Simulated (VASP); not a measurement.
A run of VASP 6.6.1 is set up as follows.

The input INCAR:

```
PREC     = Accurate       # precision mode
ENCUT    = 520            # plane-wave cutoff, eV
EDIFF    = 1E-6           # SCF threshold, eV
ISMEAR   = 0              # smearing method
SIGMA    = 0.05           # smearing width, eV
LREAL    = False          # projectors in reciprocal space
LASPH    = True           # aspherical terms in the spheres
NELM     = 150            # most SCF steps
ALGO     = Normal         # electronic algorithm
ISIF     = 2              # what is computed and relaxed
LWAVE    = False          # write WAVECAR
LCHARG   = False          # write CHGCAR
LMAXMIX  = 6              # l up to which the mixer works
LDAU     = True           # DFT+U
LDAUTYPE = 2            
LDAUL    = 3 -1           # shell
LDAUU    = 6 0            # U, eV
LDAUJ    = 0 0          
LDAUPRINT= 1            
GGA      = PE             # functional
NBANDS   = 19             # bands
```

The input KPOINTS:

```
Automatic mesh
0
Gamma
  10 10 10
```

The input POSCAR:

```
GdO
1.0
    3.0325203067      0.0000000000      0.0000000000
    0.0000000000      3.0325203067      0.0000000000
    0.0000000000      0.0000000000      3.0325203067
Gd O
1 1
Direct
    0.0000000000      0.0000000000      0.0000000000
    0.5000000000      0.5000000000      0.5000000000
```

Potentials or basis: VASP PAW PBE potentials, release 64 (Gd, O).

The run is started by

```bash
$ cat potpaw_PBE.64/Gd/POTCAR potpaw_PBE.64/O/POTCAR > POTCAR
$ mpirun -np 1 vasp_std > vasp.out
```

Estimate the band gap on the k mesh.

zero (bands 12 and 13 overlap by 1.86 eV).

What does it give for the pressure?

-3.3 GPa.

Eigenvalues of the final occupation matrices:
```tsv
site	spin	trace	eigenvalues
site 1 f	1	3.69	0.02 0.25 0.25 0.25 0.98 0.98 0.98
site 1 f	2	3.69	0.02 0.25 0.25 0.25 0.98 0.98 0.98
```

Caveat: the cell stands under tension; spin-orbit coupling is left out, which moves the levels of the heavy elements; the run has no spin polarisation; U without spin polarisation on a metal has little footing. Spin polarisation is off, so any magnetic state and its effect on volume and gap are missing.

The PBE+U single point behind this (2 atoms in its input) took 31 s on one MPI rank of Intel Xeon Platinum 8375C (Ice Lake). The host was shared with other jobs, which can slow a run.
